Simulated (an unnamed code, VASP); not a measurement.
## One calculation of CdTe, two programs

```xyz
8
Lattice="4.6803 0.0000 0.0000 0.0000 6.6189 0.0000 0.0000 0.0000 21.0205" Properties=species:S:1:pos:R:3 pbc="T T T"
Cd    0.0000    0.3278    7.6203
Cd    2.3401    3.1548    9.1472
Cd    0.0000   -0.1547   11.8733
Cd    2.3401    3.6373   13.4002
Te    2.3401    1.6276    6.7667
Te    0.0000    4.8182    9.4499
Te    2.3401    1.5087   11.5705
Te    0.0000    4.9371   14.2537
```

Alike in both runs: functional PBE; k mesh 6 × 4 × 1; occupations gaussian, width 0.03 eV; no spin polarisation.

The unnamed code relaxed the structure, and its values are those at the end. VASP's run is a single point on that final structure, the one shown.

```csv
,VASP,unnamed code
version,VASP 6.6.1,unnamed code
potentials or method,"VASP PAW PBE potentials, release 64 (Cd, Te)","scalar-relativistic, plane waves, PAW"
plane-wave cutoff (eV),400,420
valence electrons in the cell,72,144
```

The unnamed code gave:

* gap on the k mesh at the Fermi level (eV): 1.38
* least direct gap on the mesh (eV): 1.38
* rms of the force components (eV/Å): 0.002

What did VASP give for the same quantities?

gap on the k mesh at the Fermi level (eV): 1.38; least direct gap on the mesh (eV): 1.38; rms of the force components (eV/Å): 0.007.

VASP's potentials hold 72 valence electrons a cell and the unnamed code's 144, so a difference there can come from the potentials and not from the codes. The unnamed code's warnings: xc potential rough in thin density.

Spin-orbit coupling is off throughout.

Time and hardware:

- unnamed code: 196 s of wall time on 2 threads of an AMD EPYC 7R13 (Zen 3), started by `dft run input.yaml --threads 2 --pin off --max-ram 32768MiB --backend cpu --events-out ev --progress --plain --runs-dir out`.

Each run was timed once on a shared host, so it is rough. The unnamed code's time covers its whole relaxation, of 8 steps. The unnamed code was a development build. These times show the scale of the cost.
